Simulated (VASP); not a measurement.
Input of a VASP 6.6.1 run:

The input INCAR:

```
SYSTEM = W3C
  PREC = Accurate
  ENCUT = 520
  EDIFF = 1E-6
  ISMEAR = 0
  SIGMA = 0.1
  LREAL = .FALSE.
  LASPH = .TRUE.
  NELM = 60
  ALGO = Normal
  ISIF = 2
  LWAVE = .FALSE.
  LCHARG = .FALSE.
  GGA = PE
  NBANDS = 31
```

The input KPOINTS:

```
regular mesh
0
G
  12 12 16
  0 0 0
```

Contents of POSCAR:

```
W3C
1.0
    4.2466015767      0.0000000000      0.0000000000
    0.0000000000      4.2466015767      0.0000000000
    0.0000000000      0.0000000000      3.1119762352
W C
3 1
Direct
    0.0000000000      0.5000000000      0.5000000000
    0.5000000000      0.0000000000      0.5000000000
    0.5000000000      0.5000000000      0.0000000000
    0.0000000000      0.0000000000      0.0000000000
```

Potentials or basis: VASP PAW PBE potentials, release 64 (W_sv, C).

Command:

```bash
$ cat potpaw_PBE.64/W_sv/POTCAR potpaw_PBE.64/C/POTCAR > POTCAR
$ mpirun -np 1 vasp_std > vasp.out
```

Question: Estimate the band gap on the k mesh.

Answer: Zero (bands 23 and 24 overlap by 2.17 eV).

Question: Predict the pressure.

Answer: 0.7 GPa.

Caveat: spin-orbit coupling is left out, which moves the levels of the heavy elements.

The PBE single point behind this (4 atoms in its input) took 1.8 min of wall time on one MPI rank of Intel Xeon 6975P-C (Granite Rapids). The host was shared, so the time is rough.
